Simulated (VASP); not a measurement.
Al: single point with PBEsol

Crystal: Al.

```
Al
1.0
     2.85154    0.00000    0.00000
    -1.42577    2.46950    0.00000
     0.00000    0.00000    4.71188
Al
2
Direct
  0.33333 0.66667 0.25000
  0.66667 0.33333 0.75000
```

This isn't the form of Al at room conditions, which is fcc.

```yaml
Program: VASP 6.6.1
Task: single point
Functional: PBEsol
Potentials_or_basis: VASP PAW PBE potentials, release 64 (Al)
Cutoff: 500 eV
k_mesh: 15 × 15 × 8
Occupations: fermi-dirac, width 0.08 eV
Spin: no spin polarisation
Dipole_correction: no
Further_INCAR_settings: ALGO = Normal; EDIFF = 1e-06; NBANDS = 10
```

```yaml
Pressure: -1.2 GPa
Band_gap_on_the_k_mesh: zero (bands 3 and 4 overlap by 7.21 eV)
```

Levels at points of the mesh, in eV from the Fermi level:
```csv
k point,band 1,band 2,band 3,band 4,band 5,band 6,band 7,band 8
"(0.00, 0.00, 0.00)",-11.11,-4.64,-4.53,10.69,10.69,11.07,11.07,11.89
"(0.00, 0.00, 0.50)",-9.45,-9.45,3.20,3.20,11.90,11.90,11.90,11.90
```

Run time: 30 s on 1 thread of Intel Xeon 8481C, with other jobs on the host, peak memory 0.17 GiB.

Caveat: the PAW data sets were made with another functional, which shifts forces and pressure a little.
